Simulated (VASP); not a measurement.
# In2Sb3 (P-3m1) in VASP: notebook

Runs on In2Sb3. Level: PBE. Tasks: single point, relaxation of cell and atoms.

Program: VASP 6.6.1. These are calculated values, not measurements. Logs are shortened: lines on timing, memory, paths and dates and some standing lists are left out, and cuts for length are marked.

**1. The cell of the first run**

The structure is trigonal, space group P-3m1 (No. 164). Conventional cell: a = 4.908 Å, b = 4.908 Å, c = 7.871 Å, α = 90.00°, β = 90.00°, γ = 120.00°. Within 4.1 Å of In (site symmetry 3m) lie 7 Sb at 3.10 to 3.55 Å and 3 In at 3.87 Å. Sb (site symmetry -3m) has 6 In at 3.12 Å within 4.1 Å. Sb (site symmetry 3m) has 3 Sb at 2.99 Å and 4 In at 3.10 to 3.55 Å within 3.9 Å.

**2. Single point, PBE**

File INCAR:

```
ALGO     = Normal         # electronic algorithm
EDIFF    = 1E-6           # SCF threshold, eV
ENCUT    = 520            # plane-wave cutoff, eV
GGA      = PE             # functional
ISIF     = 2              # what is computed and relaxed
ISMEAR   = 0              # smearing method
LASPH    = True           # aspherical terms in the spheres
LCHARG   = False          # write CHGCAR
LREAL    = False          # projectors in reciprocal space
LWAVE    = False          # write WAVECAR
NBANDS   = 28             # bands
NELM     = 100            # most SCF steps
PREC     = Accurate       # precision mode
SIGMA    = 0.1            # smearing width, eV
```

File KPOINTS:

```
k-points
0
Gamma
  9 9 6
```

File POSCAR:

```
In2Sb3
1.0
    4.9075643514      0.0000000000      0.0000000000
   -2.4537821757      4.2500753990      0.0000000000
    0.0000000000      0.0000000000      7.8709262167
In Sb
2 3
Direct
    0.3333333333      0.6666666667      0.1674570074
    0.6666666667      0.3333333333      0.8325429926
    0.0000000000      0.0000000000      0.0000000000
    0.3333333333      0.6666666667      0.5610716817
    0.6666666667      0.3333333333      0.4389283183
```

Potentials or basis: VASP PAW PBE potentials, release 64 (In_d, Sb).

On the command line:

```sh
> cat potpaw_PBE.64/In_d/POTCAR potpaw_PBE.64/Sb/POTCAR > POTCAR
> mpirun -np 1 vasp_std > vasp.out
```

OUTCAR:

```text
EDIFF = 1E-6
   ENCUT = 520
   GGA = PE
   ISIF = 2
   ISMEAR = 0
   LASPH = True
   LREAL = False
   NELM = 100
   PREC = Accurate

 ion  position               nearest neighbor table
   1  0.333  0.667  0.167-   4 3.10   3 3.12   3 3.12   3 3.12   5 3.55   5 3.55   5 3.55   2 3.87
                             2 3.87   2 3.87
   2  0.667  0.333  0.833-   5 3.10   3 3.12   3 3.12   3 3.12   4 3.55   4 3.55   4 3.55   1 3.87
                             1 3.87   1 3.87
   3  0.000  0.000  0.000-   1 3.12   2 3.12   1 3.12   2 3.12   2 3.12   1 3.12
   4  0.333  0.667  0.561-   5 2.99   5 2.99   5 2.99   1 3.10   2 3.55   2 3.55   2 3.55
   5  0.667  0.333  0.439-   4 2.99   4 2.99   4 2.99   2 3.10   1 3.55   1 3.55   1 3.55

  LATTYP: Found a hexagonal cell.
 ALAT       =     4.9075643514
 C/A-ratio  =     1.6038355594

  Lattice vectors:

 A1 = (   4.9075643514,   0.0000000000,   0.0000000000)
 A2 = (  -2.4537821757,   4.2500753990,   0.0000000000)
 A3 = (   0.0000000000,   0.0000000000,   7.8709262167)

Analysis of symmetry for initial positions (statically):
=====================================================================
 Subroutine PRICEL returns:
 Original cell was already a primitive cell.

 Routine SETGRP: Setting up the symmetry group for a
 hexagonal supercell.

 Subroutine GETGRP returns: Found 12 space group operations
 (whereof 12 operations were pure point group operations)
 out of a pool of 24 trial point group operations.

The static configuration has the point symmetry D_3d.

Analysis of symmetry for dynamics (positions and initial velocities):
=====================================================================
 Subroutine PRICEL returns:
 Original cell was already a primitive cell.

 Routine SETGRP: Setting up the symmetry group for a
 hexagonal supercell.

 Subroutine GETGRP returns: Found 12 space group operations
 (whereof 12 operations were pure point group operations)
 out of a pool of 24 trial point group operations.

The dynamic configuration has the point symmetry D_3d.

 Subroutine INISYM returns: Found 12 space group operations
 (whereof 12 operations are pure point group operations),
 and found     1 'primitive' translations

----------------------------------------------------------------------------------------

                                     Primitive cell

  volume of cell :     164.1680

  direct lattice vectors                    reciprocal lattice vectors
     4.907564351  0.000000000  0.000000000     0.203767068  0.117644972  0.000000000
    -2.453782176  4.250075399  0.000000000     0.000000000  0.235289943  0.000000000
     0.000000000  0.000000000  7.870926217     0.000000000  0.000000000  0.127049851

  length of vectors
     4.907564351  4.907564351  7.870926217     0.235289943  0.235289943  0.127049851

  position of ions in fractional coordinates (direct lattice)
     0.333333333  0.666666667  0.167457007
     0.666666667  0.333333333  0.832542993
     0.000000000  0.000000000  0.000000000
     0.333333333  0.666666667  0.561071682
     0.666666667  0.333333333  0.438928318

  ion indices of the primitive-cell ions
   primitive index   ion index
                 1           1
                 2           2
                 3           3
                 4           4
                 5           5

----------------------------------------------------------------------------------------

 KPOINTS: k-points

Automatic generation of k-mesh.
 Grid dimensions read from file:
 generate k-points for:    9    9    6

 Generating k-lattice:

  Cartesian coordinates                     Fractional coordinates (reciprocal lattice)
     0.022640785  0.013071664  0.000000000     0.111111111 -0.000000000  0.000000000
     0.000000000  0.026143327  0.000000000     0.000000000  0.111111111  0.000000000
     0.000000000  0.000000000  0.021174975     0.000000000  0.000000000  0.166666667

  Length of vectors
     0.026143327  0.026143327  0.021174975

  Shift w.r.t. Gamma in fractional coordinates (k-lattice)
     0.000000000  0.000000000  0.000000000

 Subroutine IBZKPT returns following result:
 ===========================================

 Found     62 irreducible k-points:

 Following reciprocal coordinates:
            Coordinates               Weight
  0.000000  0.000000  0.000000      1.000000
  0.111111  0.000000  0.000000      6.000000
  0.222222  0.000000  0.000000      6.000000
  0.333333  0.000000  0.000000      6.000000
  0.444444  0.000000  0.000000      6.000000
  0.111111  0.111111  0.000000      6.000000
[... 16 lines left out ...]
  0.222222  0.111111  0.166667     12.000000
 -0.111111  0.333333  0.166667     12.000000
 [... further k-points ...]
   k-points           NKPTS =     62   k-points in BZ     NKDIM =     62   number of bands    NBANDS=     28
   number of dos      NEDOS =    301   number of ions     NIONS =      5
   total plane-waves  NPLWV =  77760
   dimension x,y,z NGX =    36 NGY =   36 NGZ =   60
   dimension x,y,z NGXF=    72 NGYF=   72 NGZF=  120
   ions per type =               2   3
   NGX,Y,Z   is equivalent  to a cutoff of  12.20, 12.20, 12.67 a.u.
   NGXF,Y,Z  is equivalent  to a cutoff of  24.39, 24.39, 25.35 a.u.
 SYSTEM =  unknown system
   PREC   = accura    normal or accurate (medium, high low for compatibility)
   ISTART =      0    job   : 0-new  1-cont  2-samecut
   ICHARG =      2    charge: 1-file 2-atom 10-const
   ISPIN  =      1    spin polarized calculation?
   LNONCOLLINEAR =      F non collinear calculations
   LSORBIT =      F    spin-orbit coupling
   LASPH  =      T    aspherical Exc in radial PAW
   ENCUT  =  520.0 eV  38.22 Ry    6.18 a.u.   9.12  9.12 14.63*2*pi/ulx,y,z
   NELM   =    100;   NELMIN=  2; NELMDL= -5     # of ELM steps
   EDIFF  = 0.1E-05   stopping-criterion for ELM
   LREAL  =      F    real-space projection
   EDIFFG = 0.1E-04   stopping-criterion for IOM
   NSW    =      0    number of steps for IOM
   IBRION =     -1    ionic relax: 0-MD 1-quasi-New 2-CG
   NFREE  =      0    steps in history (QN), initial steepest desc. (CG)
   ISIF   =      2    stress and relaxation
   ISYM   =      2    0-nonsym 1-usesym 2-fastsym
   POTIM  = 0.5000    time-step for ionic-motion
   TEBEG  =    0.0;   TEEND  =   0.0 temperature during run
   PSTRESS=    0.0 pullay stress
   NELECT =      41.0000    total number of electrons
   NUPDOWN=      -1.0000    fix difference up-down
   EMIN   =  10.00;   EMAX   =-10.00  energy-range for DOS
   EFERMI =   0.00;   METHOD = LEGACY
   ISMEAR =     0;   SIGMA  =   0.10  broadening in eV -4-tet -1-fermi 0-gaus
   EFERMI_NEDOS =   21; number of points for ismear=-14 and -15
   IALGO  =     38    algorithm
   IMIX   =      4    mixing-type and parameters
     AMIX     =   0.40;   BMIX     =  1.00
     AMIX_MAG =   1.60;   BMIX_MAG =  1.00
  volume/ion in A,a.u.               =      32.83       221.57
  Fermi-wavevector in a.u.,A,eV,Ry     =   1.030956  1.948224 14.461216  1.062869
  Thomas-Fermi vector in A             =   2.165080
   LORBIT       =      0    0 simple, 1 ext, 2 COOP (PROOUT), +10 PAW based schemes
   GGA     = PE    functional components
   LHFCALC =     F    Hartree Fock is set to
   AEXX    =    0.0000 exact exchange contribution
   IVDW    =     0    specifies the selected vdW correction
   LEPSILON=     F    determine dielectric tensor
   LRPA    =     F    only Hartree local field effects (RPA)
 non-spin polarized calculation
 Gauss-broadening in eV      SIGMA  =   0.10
  energy-cutoff  :      520.00
  volume of cell :      164.17
 maximum number of plane-waves:      4439
   NGX = 19   NGY = 19   NGZ = 29

 number of electron      41.0000019 magnetization

 Free energy of the ion-electron system (eV)
  ---------------------------------------------------
  ext. energy  EPLUGINS =         0.00000000
  ---------------------------------------------------
  free energy    TOTEN  =       -17.04365109 eV

  energy without entropy =      -17.02671245  energy(sigma->0) =      -17.03518177

 E-fermi :   5.6845     XC(G=0):  -9.0956

 val. band max:        5.6792108877   @ k =   0.2222   0.2222   0.5000
 cond. band min:       5.6968148916   @ k =   0.3333   0.1111   0.1667
 fundamental gap:      0.0176040040
 Fermi energy:         5.6845447076

 k-point     1 :       0.0000    0.0000    0.0000
  band No.  band energies     occupation
      1      -8.8188      2.00000
      2      -8.8188      2.00000
      3      -8.8160      2.00000
      4      -8.8079      2.00000
      5      -8.8079      2.00000
      6      -8.8015      2.00000
[... 20 lines left out ...]
     27       7.5268      0.00000
     28       9.1853      0.00000

 k-point     2 :       0.1111    0.0000    0.0000
  band No.  band energies     occupation
      1      -8.8258      2.00000
      2      -8.8188      2.00000
      3      -8.8152      2.00000
      4      -8.8062      2.00000
      5      -8.8057      2.00000
      6      -8.7982      2.00000
[... 20 lines left out ...]
     27       8.6703      0.00000
     28       9.2969      0.00000

 k-point     3 :       0.2222    0.0000    0.0000
  band No.  band energies     occupation
      1      -8.8383      2.00000
      2      -8.8194      2.00000
      3      -8.8132      2.00000
      4      -8.8020      2.00000
      5      -8.8006      2.00000
      6      -8.7930      2.00000
[... 20 lines left out ...]
     27       9.4965      0.00000
     28       9.8285      0.00000

 k-point     4 :       0.3333    0.0000    0.0000
  band No.  band energies     occupation
      1      -8.8501      2.00000
      2      -8.8208      2.00000
      3      -8.8102      2.00000
      4      -8.7999      2.00000
      5      -8.7925      2.00000
      6      -8.7885      2.00000
[... 20 lines left out ...]
     27      10.0026      0.00000
     28      10.6098      0.00000

 k-point     5 :       0.4444    0.0000    0.0000
  band No.  band energies     occupation
      1      -8.8571      2.00000
      2      -8.8218      2.00000
      3      -8.8072      2.00000
      4      -8.8003      2.00000
      5      -8.7872      2.00000
      6      -8.7844      2.00000
[... 20 lines left out ...]
     27       9.8013      0.00000
     28      10.8728      0.00000

 k-point     6 :       0.1111    0.1111    0.0000
  band No.  band energies     occupation
      1      -8.8348      2.00000
      2      -8.8182      2.00000
      3      -8.8138      2.00000
      4      -8.8073      2.00000
      5      -8.7985      2.00000
      6      -8.7950      2.00000
[... 463 lines left out ...]
      5      -8.7873      2.00000
      6      -8.7848      2.00000
[... 20 lines left out ...]
     27       9.6657      0.00000
     28      11.2074      0.00000

 k-point    22 :       0.1111    0.1111    0.1667
  band No.  band energies     occupation
      1      -8.8346      2.00000
      2      -8.8183      2.00000
      3      -8.8164      2.00000
      4      -8.8065      2.00000
      5      -8.7983      2.00000
      6      -8.7934      2.00000
[... 20 lines left out ...]
     27       9.2452      0.00000
     28       9.6247      0.00000

 k-point    23 :       0.2222    0.1111    0.1667
  band No.  band energies     occupation
      1      -8.8454      2.00000
      2      -8.8184      2.00000
      3      -8.8136      2.00000
      4      -8.8037      2.00000
      5      -8.7925      2.00000
      6      -8.7901      2.00000
[... 20 lines left out ...]
     27       9.7845      0.00000
     28      10.2280      0.00000

 k-point    24 :      -0.1111    0.3333    0.1667
  band No.  band energies     occupation
      1      -8.8454      2.00000
      2      -8.8175      2.00000
      3      -8.8143      2.00000
      4      -8.8040      2.00000
      5      -8.7932      2.00000
      6      -8.7884      2.00000
[... 20 lines left out ...]
     27       9.6564      0.00000
     28      10.1094      0.00000

 [... further k-points ...]

------------------------ aborting loop because EDIFF is reached ----------------------------------------

  FORCE on cell =-STRESS in cart. coord.  units (eV):
  Direction    XX          YY          ZZ          XY          YZ          ZX
  --------------------------------------------------------------------------------------
  -------------------------------------------------------------------------------------
  Total        0.0059733      0.0059733     -0.0214335     -0.0000000      0.0000000     -0.0000000
  in kB        0.0582956      0.0582956     -0.2091780     -0.0000000      0.0000000     -0.0000000
  external PRESSURE =      -0.0308622 kB  Pullay stress =       0.0000000 kB

 VOLUME and BASIS-vectors are now :
 -----------------------------------------------------------------------------
  energy-cutoff  :      520.00
  volume of cell :      164.17
      direct lattice vectors                 reciprocal lattice vectors
     4.907564351  0.000000000  0.000000000     0.203767068  0.117644972  0.000000000
    -2.453782176  4.250075399  0.000000000     0.000000000  0.235289943  0.000000000
     0.000000000  0.000000000  7.870926217     0.000000000  0.000000000  0.127049851

 POSITION                                       TOTAL-FORCE (eV/Angst)
 -----------------------------------------------------------------------------------
     -0.00000      2.83338      1.31804         0.000000     -0.000000      0.000039
      2.45378      1.41669      6.55288        -0.000000      0.000000     -0.000039
      0.00000      0.00000      0.00000         0.000000      0.000000      0.000000
     -0.00000      2.83338      4.41615         0.000000      0.000000      0.008283
      2.45378      1.41669      3.45477        -0.000000     -0.000000     -0.008283
 -----------------------------------------------------------------------------------
    total drift:                                0.000000      0.000000      0.000000

  FREE ENERGIE OF THE ION-ELECTRON SYSTEM (eV)
  ---------------------------------------------------
  free  energy   TOTEN  =       -17.0436510936 eV

  energy  without entropy=      -17.0267124496  energy(sigma->0) =      -17.03518177
```

It took 5.7 min on 1 thread of AMD EPYC 7R43 (Zen 3), shared host; peak memory 0.37 GiB.

What came out:

* Free energy: -17.0437 eV
* Pressure: 0.0 GPa
* Largest force: 0.008 eV/Å
* Band gap on the k mesh: zero (an odd number of electrons rules out a gap without spin polarisation)

Forces in eV/Å, atoms in the order of the input:
```
In   0.000  0.000  0.000
In   0.000  0.000  0.000
Sb   0.000  0.000  0.000
Sb   0.000  0.000  0.008
Sb   0.000  0.000 -0.008
```

Caveat: spin-orbit coupling is left out, which moves the levels of the heavy elements; an odd number of electrons without spin polarisation forces a metal; a magnetic or distorted state may lie lower.

(Part 1 of 2 ends here.)

The gap in the log of VASP goes by the Fermi energy; the results here count the filled bands.